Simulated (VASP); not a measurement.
# Ti: single point with r2SCAN

Crystal: Ti.

```
CELL_PARAMETERS angstrom
3.19872 0.00000 0.00000
0.00000 3.19872 0.00000
0.00000 0.00000 3.34934
ATOMIC_POSITIONS crystal
Ti 0.00000 0.00000 0.00000
Ti 0.50000 0.50000 0.50000
```

This cell differs from its parent crystal: uniaxial strain along c: +3.0 %, then relaxed in part.

* Program: VASP 6.6.1
* Task: single point
* Functional: r2SCAN
* Potentials or basis: VASP PAW PBE potentials, release 64 (Ti_sv)
* Cutoff: 520 eV
* k mesh: 16 × 16 × 16
* Occupations: gaussian, width 0.1 eV
* Spin: no spin polarisation

```yaml
Pressure: 0.9 GPa
Band_gap_on_the_k_mesh: zero (bands 12 and 13 overlap by 1.76 eV)
```

Stress tensor (GPa, compression positive):
```
0.40 0.00 0.00
0.00 0.40 0.00
0.00 0.00 1.92
```

Levels at points of the mesh, in eV from the Fermi level:
| k point | band 8 | band 9 | band 10 | band 11 | band 12 | band 13 | band 14 | band 15 | band 16 | band 17 |
| --- | --- | --- | --- | --- | --- | --- | --- | --- | --- | --- |
| (0.00, 0.00, 0.00) | -33.68 | -6.37 | -2.38 | -2.26 | 1.04 | 1.04 | 1.40 | 2.73 | 3.15 | 4.15 |
| (0.50, 0.00, 0.00) | -33.90 | -2.82 | -2.82 | 0.05 | 0.05 | 1.18 | 1.18 | 1.52 | 1.52 | 2.52 |
| (0.50, 0.50, 0.00) | -33.71 | -2.62 | -2.62 | -0.64 | -0.64 | 1.23 | 1.23 | 3.23 | 3.23 | 3.43 |
| (0.00, 0.00, 0.50) | -33.91 | -3.07 | -3.07 | -0.09 | -0.09 | 1.56 | 1.56 | 1.56 | 1.56 | 2.68 |
| (0.50, 0.00, 0.50) | -33.68 | -2.62 | -2.62 | -0.20 | -0.20 | 0.89 | 0.89 | 2.76 | 2.76 | 3.34 |
| (0.50, 0.50, 0.50) | -34.02 | -0.79 | -0.79 | -0.63 | -0.63 | -0.63 | -0.63 | 3.30 | 3.30 | 3.47 |

Wall time 9 min on 1 thread of AMD EPYC 9R45 96-Core Processor (Zen 5), on a shared host, peak memory 0.29 GiB.

Caveat: the cell differs from its parent crystal (uniaxial strain along c: +3.0 %, then relaxed in part); the PAW data sets were made with another functional, which shifts forces and pressure a little.
